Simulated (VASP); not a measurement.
Set up this calculation in VASP 6.6.1, as the native input.

* Task: single point
* Functional: PBE
* Potentials or basis: VASP PAW PBE potentials, release 64 (Zr_sv, C)
* Cutoff: 520 eV
* k mesh: 13 × 13 × 13
* Occupations: gaussian, width 0.1678 eV
* Spin: no spin polarisation
* Dipole correction: no
* k mesh for the DOS: 20 × 20 × 20
* Occupations for the DOS: tetrahedron
* Further INCAR settings: ALGO = Normal; EDIFF = 1e-06

The system is ZrC.

```
Zr C
1.0
     0.00000    2.22549    2.22549
     2.22549    0.00000    2.22549
     2.22549    2.22549    0.00000
Zr C
1 1
Direct
  0.00000 0.00000 0.00000
  0.50000 0.50000 0.50000
```

One way to write it, as run:

POSCAR

```
ZrC
1.0
    0.0000000000      2.2254860000      2.2254860000
    2.2254860000      0.0000000000      2.2254860000
    2.2254860000      2.2254860000      0.0000000000
Zr C
1 1
Direct
    0.0000000000      0.0000000000      0.0000000000
    0.5000000000      0.5000000000      0.5000000000
```

INCAR.step1

```
SYSTEM = ZrC
  PREC = Accurate
  ENCUT = 520
  EDIFF = 1E-6
  ISMEAR = 0
  SIGMA = 0.1678
  LREAL = .FALSE.
  LASPH = .TRUE.
  NELM = 120
  ALGO = Normal
  ISIF = 2
  LWAVE = .FALSE.
  LCHARG = .TRUE.
  LMAXMIX = 4
  GGA = PE
  NBANDS = 15
  GGA_COMPAT = .FALSE.
  NEDOS = 2001
  LORBIT = 11
```

KPOINTS.step1

```
regular mesh
0
G
  13 13 13
  0 0 0
```

INCAR.step2

```
SYSTEM = ZrC
  PREC = Accurate
  ENCUT = 520
  EDIFF = 1E-6
  ISMEAR = -5
  SIGMA = 0.1678
  LREAL = .FALSE.
  LASPH = .TRUE.
  NELM = 120
  ALGO = Normal
  ISIF = 2
  LWAVE = .FALSE.
  LCHARG = .FALSE.
  LMAXMIX = 4
  GGA = PE
  LORBIT = 11
  NEDOS = 2001
  ICHARG = 11
  GGA_COMPAT = .FALSE.
```

KPOINTS.step2

```
regular mesh
0
G
  20 20 20
  0 0 0
```

Potentials or basis: VASP PAW PBE potentials, release 64 (Zr_sv, C).

Launch:

```bash
$ cat potpaw_PBE.64/Zr_sv/POTCAR potpaw_PBE.64/C/POTCAR > POTCAR
$ cp INCAR.step1 INCAR
$ cp KPOINTS.step1 KPOINTS
$ mpirun -np 1 vasp_std > vasp.out
$ cp INCAR.step2 INCAR
$ cp KPOINTS.step2 KPOINTS
$ mpirun -np 1 vasp_std > vasp.out
```

Results of the run:

| Item | Value |
| --- | --- |
| Valence electrons inside the program's atomic spheres | Zr 10.19; C 2.48 |

Wall time 72 s on 1 thread of Intel(R) Xeon(R) Processor (Emerald Rapids), with other jobs on the host, peak memory 0.2 GiB.
